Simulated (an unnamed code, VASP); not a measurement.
BaTiO3 in VASP and in the unnamed code

```
Ba Ti O
1.0
     4.09808    0.00000    0.00000
     0.00000    4.09808    0.00000
     0.00000    0.00000    4.09808
Ba Ti O
1 1 3
Direct
  0.50000 0.50000 0.50000
  0.00000 0.00000 0.00000
  0.50000 0.00000 0.00000
  0.00000 0.50000 0.00000
  0.00000 0.00000 0.50000
```

Alike in both runs: task single point; functional PBE; k mesh 8 × 8 × 8; occupations gaussian, width 0.02 eV; no spin polarisation.

```csv
,VASP,unnamed code
version,VASP 6.6.1,unnamed code
potentials or method,"VASP PAW PBE potentials, release 64 (Ba_sv, Ti_sv, O_h)","scalar-relativistic, plane waves, PAW"
plane-wave cutoff (eV),1340,420
valence electrons in the cell,40,40
```

|  | VASP | unnamed code | unnamed code less VASP |
| --- | --- | --- | --- |
| gap on the k mesh at the Fermi level (eV) | 1.61 | 1.66 | +0.051 |
| least direct gap on the mesh (eV) | 1.81 | 1.83 | +0.021 |
| pressure (GPa) | -7.1 | -8.3 | -1.23 |

The functional is the same, so the differences come from potentials, cutoffs and numerics.

Neither program's run includes spin-orbit coupling.

Time and hardware:

|  | VASP | unnamed code |
| --- | --- | --- |
| wall time | not given | 2.6 s |
| run on | 1 core | 1 thread |
| processor | AMD EPYC 7R13 (Zen 3) | Intel Xeon Platinum 8488C (Sapphire Rapids) |
| launch command | `mpirun -np 1 vasp_std > vasp.out` | `dft run input.yaml --threads 1 --pin off --max-ram 2560MiB --backend cpu --events-out ev --progress --plain --runs-dir out` |

Each run was timed once on a shared host, so it is rough. A run may also have computed things that aren't shown. The unnamed code was a development build.
